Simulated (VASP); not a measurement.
## Cr: single point with RPBE

Cr:

```
Cr
1.0
     0.00000    2.50650    2.50650
     2.50650    0.00000    2.50650
     2.50650    2.50650    0.00000
Cr
2
Cartesian
  0.6266 0.6266 0.6266
  4.3864 4.3864 4.3864
```

This isn't the form of Cr at room conditions, which is bcc.

```
Program             : VASP 6.6.1
Task                : single point
Functional          : RPBE
Potentials or basis : VASP PAW PBE potentials, release 64 (Cr_pv)
Cutoff              : 500 eV
k mesh              : 12 × 12 × 12
Occupations         : fermi-dirac, width 0.1 eV
Spin                : no spin polarisation
```

```json
{
 "Pressure": "9.4 GPa",
 "Band gap on the k mesh": "zero (bands 12 and 13 overlap by 0.55 eV)"
}
```

Levels at points of the mesh, in eV from the Fermi level:
```tsv
k point	band 8	band 9	band 10	band 11	band 12	band 13	band 14	band 15	band 16	band 17
(0.00, 0.00, 0.00)	-1.66	-1.66	-1.13	-1.13	-1.13	1.12	1.12	1.12	3.31	3.31
(0.50, 0.00, 0.00)	-2.11	-1.56	-1.56	-1.16	-1.16	0.01	1.92	1.92	2.91	2.91
(0.50, 0.50, 0.00)	-2.81	-1.07	-1.07	0.00	0.00	0.77	0.77	3.15	3.15	4.28
```

Wall time 76 s on 1 thread of Intel Xeon 8481C (shared host), peak memory 0.17 GiB.

Caveat: the cell stands under pressure; the PAW data sets were made with another functional, which shifts forces and pressure a little; the run has no spin polarisation. Spin polarisation is off, so any magnetic state and its effect on volume and gap are missing.
